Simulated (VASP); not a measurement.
## Si15H2C16 (a cell with a defect): single point with PBE

The system is Si15H2C16 (a cell with a defect).

```
CELL_PARAMETERS angstrom
6.18792 0.00000 0.00000
-3.09396 5.35890 0.00000
0.00000 0.00000 10.12878
ATOMIC_POSITIONS crystal
Si 0.33744 0.16595 0.93739
Si 0.99732 0.99518 0.68793
Si 0.00467 0.00071 0.19044
Si 0.33657 0.66526 0.93780
Si 0.16201 0.83160 0.43899
Si 0.99715 0.49787 0.68804
Si 0.00487 0.50431 0.19056
Si 0.83649 0.16579 0.93792
Si 0.65720 0.32987 0.43671
Si 0.49977 0.99730 0.68730
Si 0.50349 0.00174 0.18701
Si 0.83777 0.66568 0.93812
Si 0.66099 0.83093 0.43694
Si 0.49398 0.49558 0.68519
Si 0.51148 0.50606 0.18909
C 0.33309 0.16319 0.74980
C 0.17906 0.34055 0.23701
C 0.98673 0.98072 0.50275
C 0.00446 0.00160 0.00112
C 0.33232 0.66338 0.75042
C 0.17080 0.83682 0.25130
C 0.98739 0.50523 0.50322
C 0.00364 0.49933 0.00224
C 0.83394 0.16363 0.75062
C 0.67121 0.33498 0.24990
C 0.49636 0.99794 0.50100
C 0.50257 0.99947 0.00063
C 0.83290 0.66356 0.75231
C 0.67105 0.83895 0.24945
C 0.51639 0.50986 0.50075
C 0.50406 0.50000 0.00045
H 0.09336 0.17260 0.46405
H 0.08763 0.41611 0.46285
```

```
Program                : VASP 6.6.1
Task                   : single point
Functional             : PBE
Potentials or basis    : VASP PAW PBE potentials, release 64 (Si, C, H)
Cutoff                 : 520 eV
k mesh                 : 1 × 1 × 1, shifted
Occupations            : gaussian, width 0.01 eV
Spin                   : no spin polarisation
Dipole correction      : no
Further INCAR settings : LREAL = Auto; ALGO = Normal; EDIFF = 1e-06; NBANDS = 85
```

- Pressure: 0.7 GPa
- Largest force: 0.375 eV/Å
- Band gap on the k mesh: 0.39 eV

Forces on the atoms (eV/Å):
```
Si  -0.133  0.080 -0.007
Si   0.112  0.036 -0.009
Si  -0.080  0.168 -0.058
Si  -0.043  0.069  0.014
Si   0.164 -0.167 -0.005
Si   0.142 -0.091 -0.067
Si  -0.025  0.000  0.119
Si  -0.083  0.005  0.015
Si   0.254  0.032  0.043
Si   0.042  0.015 -0.006
Si  -0.116  0.089  0.002
Si  -0.259  0.084  0.154
Si  -0.182  0.019 -0.190
Si   0.030 -0.119  0.103
Si  -0.199 -0.051 -0.043
C   -0.135  0.055  0.004
C    0.080 -0.071 -0.055
C    0.162  0.285  0.182
C    0.054 -0.134  0.034
C   -0.132  0.074 -0.006
C    0.142 -0.104 -0.026
C   -0.118  0.052  0.039
C    0.071 -0.029 -0.172
C   -0.162  0.082  0.022
C    0.123 -0.090 -0.030
C   -0.037  0.031  0.008
C    0.072 -0.047 -0.002
C   -0.199 -0.009 -0.190
C    0.191 -0.091  0.088
C    0.000 -0.140  0.036
C    0.124  0.029 -0.003
H   -0.018 -0.009  0.045
H    0.156 -0.051 -0.035
```

Stress tensor (GPa, compression positive):
```
-0.17 -1.00 -1.55
-1.00 -0.18 -0.92
-1.55 -0.92  2.45
```

Levels at points of the mesh, in eV from the valence-band top:
| k point | band 61 | band 62 | band 63 | band 64 | band 65 | band 66 |
| --- | --- | --- | --- | --- | --- | --- |
| (0.25, 0.25, 0.25) | -0.94 | -0.67 | -0.13 | 0.39 | 3.83 | 4.02 |

Wall time 8.9 min on 1 thread of Intel Xeon 8481C, with other jobs on the host, peak memory 0.47 GiB.

Caveat: the k points lie up to 0.59 Å⁻¹ apart.
